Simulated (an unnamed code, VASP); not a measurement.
## Two plane-wave programs on Ba2SO

POSCAR

```
Ba2SO
1.0
    2.1028714388      1.2140933912      6.9497273682
   -2.1028714388      1.2140933912      6.9497273682
    0.0000000000     -2.4281867825      6.9497273682
O S Ba
1 1 2
Direct
    1.0000000000      0.0000000000      0.0000000000
    0.5000000000      0.5000000000      0.5000000000
    0.2611685109      0.2611685109      0.2611685109
    0.7388314891      0.7388314891      0.7388314891
```

File INCAR.step1:

```
SYSTEM = Ba2SO
ALGO = Normal ; EDIFF = 1E-4
ENCUT = 520 ; GGA = PE
ISMEAR = 0 ; LASPH = .TRUE.
LCHARG = .FALSE. ; LREAL = .FALSE.
LWAVE = .TRUE. ; NBANDS = 24
NELM = 60 ; PREC = Accurate
SIGMA = 0.01
```

File INCAR.step2:

```
SYSTEM = Ba2SO
ALGO = Normal ; EDIFF = 1E-7
ENCUT = 520 ; ISIF = 2
ISMEAR = 0 ; ISTART = 1
LASPH = .TRUE. ; LCHARG = .FALSE.
LMIXTAU = .TRUE. ; LREAL = .FALSE.
LWAVE = .FALSE. ; METAGGA = R2SCAN
NBANDS = 24 ; NELM = 60
PREC = Accurate ; SIGMA = 0.01
```

KPOINTS

```
k-points
0
G
  8 8 8
  0 0 0
```

Input for the unnamed code:

```yaml
crystal:
  lattice:
    - [2.1028714388, 1.2140933912, 6.9497273682]
    - [-2.1028714388, 1.2140933912, 6.9497273682]
    - [0.0, -2.4281867825, 6.9497273682]
  atoms:
    - { symbol: O, position: [1.0, 0.0, 0.0] }
    - { symbol: S, position: [0.5, 0.5, 0.5] }
    - { symbol: Ba, position: [0.2611685109, 0.2611685109, 0.2611685109] }
    - { symbol: Ba, position: [0.7388314891, 0.7388314891, 0.7388314891] }
kpoints:
  mp_grid: { grid: [8, 8, 8] }
  band_path:
    path:
      - [0.0, 0.0, 0.0]
      - [0.5, 0.5, 0.5]
      - [0.8129874104, 0.1870125896, 0.5]
      - [0.5, -0.1870125896, 0.1870125896]
      - [0.5, 0.0, 0.0]
      - [0.3435062948, -0.3435062948, 0.0]
      - [0.6564937052, 0.0, 0.3435062948]
      - [0.5, 0.0, 0.5]
      - [0.0, 0.5, 0.5]
    npoints: 1
hamiltonian:
  xc: r2scan
scf:
  occupations: { method: fixed }
  n_extra_bands: 5
output:
  forces: true
  stress: true
  eigenvalues: true
```

Alike in both runs: task single point; functional r2SCAN; k mesh 8 × 8 × 8; no spin polarisation.

|  | VASP | unnamed code |
| --- | --- | --- |
| version | VASP 6.6.1 | unnamed code |
| potentials or method | VASP PAW PBE potentials, release 64 (O, S, Ba_sv) | plane waves, PAW |
| plane-wave cutoff (eV) | 520 | 500 |
| occupations | gaussian, width 0.01 eV | fixed |
| valence electrons in the cell | 32 | 32 |

The unnamed code gave:

```
gap on the k mesh at the Fermi level (eV) : 2.43
pressure (GPa)                            : 0.0
rms of the force components (eV/Å)        : 0.000
```

Question: Which values does VASP return?

Answer: gap on the k mesh at the Fermi level (eV): 2.32; pressure (GPa): 1.0; rms of the force components (eV/Å): 0.013.

VASP's potentials were made for PBE, not for r2SCAN. Atom by atom the forces differ by 0.013 eV/Å (rms over components).

Neither program's run includes spin-orbit coupling.

Run times:

|  | unnamed code | VASP |
| --- | --- | --- |
| wall time | 15 s | not given |
| run on | 2 threads | 1 core |
| processor | Arm Neoverse V1 | Intel Xeon Platinum 8259CL (Skylake/Cascade Lake) |
| launch command | `dft run input.yaml --threads 2 --pin off --max-ram 2764MiB --backend cpu --events-out ev --progress --plain --runs-dir out` | `mpirun -np 1 vasp_std > vasp.out` |

Each run was timed once on a shared host, so it is rough. A run may also have computed things that aren't shown. The unnamed code was a development build. These times show the scale of the cost.
